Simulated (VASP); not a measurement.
LuBi, 2 atoms in the cell. The structure is cubic, space group Fm-3m (No. 225). Conventional cell: a = 4.754 Å, b = 4.754 Å, c = 4.754 Å, α = 90.00°, β = 90.00°, γ = 90.00°. Within 3.1 Å of Lu (site symmetry m-3m) lie 6 Bi at 2.38 Å. Bi (site symmetry m-3m) has 6 Lu at 2.38 Å within 3.1 Å. 

```yaml
Program: VASP 6.6.1
Task: single point
Functional: LDA
Potentials_or_basis: VASP PAW PBE potentials, release 64 (Lu, Bi_d)
Cutoff: 520 eV
k_mesh: 10 × 10 × 10
Occupations: fermi-dirac, width 0.05 eV
Spin: no spin polarisation
Dipole_correction: no
Further_INCAR_settings: ALGO = Normal; EDIFF = 1e-07; NBANDS = 27
```

Potentials or basis: VASP PAW PBE potentials, release 64 (Lu, Bi_d).

Launch:

```bash
$ cat potpaw_PBE.64/Lu/POTCAR potpaw_PBE.64/Bi_d/POTCAR > POTCAR
$ mpirun -np 1 vasp_std > vasp.out
```

Hardware: 1 thread of AMD EPYC 9R45 96-Core Processor (Zen 5), with other jobs on the host.

How long does it take, and how much memory?

Run time: 22 s on 1 thread of AMD EPYC 9R45 96-Core Processor (Zen 5), with other jobs on the host, peak memory 0.15 GiB. Counts: scf iterations 14, k points 47.
